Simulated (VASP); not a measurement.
Here is a VASP 6.6.1 calculation.

File INCAR:

```
SYSTEM = ZrO2
PREC = Accurate ; ENCUT = 520
EDIFF = 1E-7 ; ISMEAR = 0
SIGMA = 0.05 ; LREAL = .False.
LASPH = .True. ; NELM = 60
ALGO = Normal ; ISIF = 2
LWAVE = .False. ; LCHARG = .False.
GGA = PE ; NBANDS = 19
```

Contents of KPOINTS:

```
regular mesh
0
Gamma
  8 8 8
  0 0 0
```

Contents of POSCAR:

```
ZrO2
1.0
    0.0000000000      2.4589500000      2.5730250000
    2.4589500000      0.0000000000      2.5730250000
    2.4589500000      2.4589500000      0.0000000000
Zr O
1 2
Direct
    0.0000000000      0.0000000000      0.0000000000
    0.2500000000      0.2500000000      0.2500000000
    0.7500000000      0.7500000000      0.7500000000
```

Potentials or basis: VASP PAW PBE potentials, release 64 (Zr_sv, O).

Command:

```console
$ cat potpaw_PBE.64/Zr_sv/POTCAR potpaw_PBE.64/O/POTCAR > POTCAR
$ mpirun -np 1 vasp_std > vasp.out
```

Q: What does it give for the pressure?

A: 20.6 GPa.

Q: Predict the band gap on the k mesh.

A: 3.02 eV, indirect (least direct gap 3.56 eV).

Stress tensor (GPa, compression positive):
```
27.74  0.00  0.00
 0.00 27.74  0.00
 0.00  0.00  6.37
```

Caveat: the cell differs from its parent crystal (strain -0.030 along x and y, +0.015 along z). A k mesh can miss the band edges.

The PBE single point behind this (3 atoms in its input) needed 39 s of wall time on one MPI rank of AMD EPYC 7R43 (Zen 3). The host was shared with other jobs.
